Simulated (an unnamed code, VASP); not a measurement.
InGa2N3 in VASP and in the unnamed code

```
In Ga N
1.0
     4.95279   -2.85714    0.00006
     4.95257    2.85676    0.00002
     0.00004   -0.00004    5.33636
In Ga N
2 4 6
Direct
  0.32518 0.67480 0.98975
  0.67483 0.32518 0.48973
  0.00708 0.33386 0.99263
  0.66613 0.99291 0.99263
  0.99292 0.66614 0.49264
  0.33385 0.00709 0.49264
  0.02642 0.33362 0.35897
  0.66637 0.97357 0.35897
  0.97358 0.66638 0.85897
  0.33363 0.02643 0.85897
  0.30787 0.69212 0.39504
  0.69213 0.30788 0.89505
```

Change from the starting cell: all N atoms moved 0.5 Å in one direction; relaxed back.

Alike in both runs: functional PBEsol; k mesh 6 × 6 × 6; occupations gaussian, width 0.05 eV; no spin polarisation.

The unnamed code relaxed the structure, and its values are those at the end. VASP's run is a single point on that final structure, the one shown.

|  | VASP | unnamed code |
| --- | --- | --- |
| version | VASP 6.6.1 | unnamed code |
| potentials or method | VASP PAW PBE potentials, release 64 (In_d, Ga_d, N) | scalar-relativistic, plane waves, PAW |
| plane-wave cutoff (eV) | 520 | 420 |
| valence electrons in the cell | 108 | 108 |

|  | VASP | unnamed code | unnamed code less VASP |
| --- | --- | --- | --- |
| gap on the k mesh at the Fermi level (eV) | 1.00 | 1.00 | -0.007 |
| least direct gap on the mesh (eV) | 1.00 | 1.00 | -0.007 |
| pressure (GPa) | -0.1 | 0.0 | +0.05 |
| rms of the force components (eV/Å) | 0.014 | 0.005 | -0.0098 |

VASP's potentials were made for PBE, not for PBEsol.

Time and hardware:

- unnamed code: 7.8 min of wall time on 2 threads of an Arm Neoverse V2, started by `dft run input.yaml --threads 2 --pin off --max-ram 5120MiB --backend cpu --events-out ev --progress --plain --runs-dir out`.

Each time is that of a single run on a shared host, so it is rough. The unnamed code's time covers its whole relaxation, of 6 steps. The unnamed code was a development build. These times show the scale of the cost.
